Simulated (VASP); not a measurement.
Set up this calculation in VASP 6.6.1, as the native input.

| Item | Value |
| --- | --- |
| Task | single point |
| Functional | PBE |
| Potentials or basis | VASP PAW PBE potentials, release 64 (Be, Sn_d, C) |
| Cutoff | 520 eV |
| k mesh | 6 × 6 × 4 |
| Occupations | gaussian, width 0.1 eV |
| Spin | no spin polarisation |
| Dipole correction | no |
| Further INCAR settings | ALGO = Normal; EDIFF = 1e-07; NBANDS = 29 |

The structure of BeSnC lies in POSCAR:

```
BeSnC
1.0
    3.6485912905      0.0000000000      0.0000000000
    0.0000000000      3.6485912905      0.0000000000
    0.0000000000      0.0000000000      6.8982766581
Be Sn C
2 2 2
Direct
    0.5000000000      0.0000000000      0.0296201438
    0.0000000000      0.5000000000      0.9703798562
    0.5000000000      0.0000000000      0.6408669654
    0.0000000000      0.5000000000      0.3591330346
    0.0000000000      0.0000000000      0.0000000000
    0.5000000000      0.5000000000      0.0000000000
```

One way to write it, as run:

INCAR

```
PREC     = Accurate       # precision mode
ENCUT    = 520            # plane-wave cutoff, eV
EDIFF    = 1E-7           # SCF threshold, eV
ISMEAR   = 0              # smearing method
SIGMA    = 0.1            # smearing width, eV
LREAL    = F              # projectors in reciprocal space
LASPH    = T              # aspherical terms in the spheres
NELM     = 60             # most SCF steps
ALGO     = Normal         # electronic algorithm
ISIF     = 2              # what is computed and relaxed
LWAVE    = F              # write WAVECAR
LCHARG   = T              # write CHGCAR
GGA      = PE             # functional
LELF     = T              # ELF
LVHAR    = T            
NBANDS   = 29             # bands
```

KPOINTS

```
Automatic mesh
0
Gamma
  6 6 4
```

Potentials or basis: VASP PAW PBE potentials, release 64 (Be, Sn_d, C).

Run with:

```sh
$ cat potpaw_PBE.64/Be/POTCAR potpaw_PBE.64/Sn_d/POTCAR potpaw_PBE.64/C/POTCAR > POTCAR
$ mpirun -np 1 vasp_std > vasp.out
```

It gave:

The pressure is 0.0 GPa. The band gap on the k mesh is zero (bands 20 and 21 overlap by 1.58 eV).

Caveat: spin-orbit coupling is left out, which moves the levels of the heavy elements.

Wall time 69 s on 1 thread of Oxide Virtual Turin-like Processor, on a shared host, peak memory 0.2 GiB.
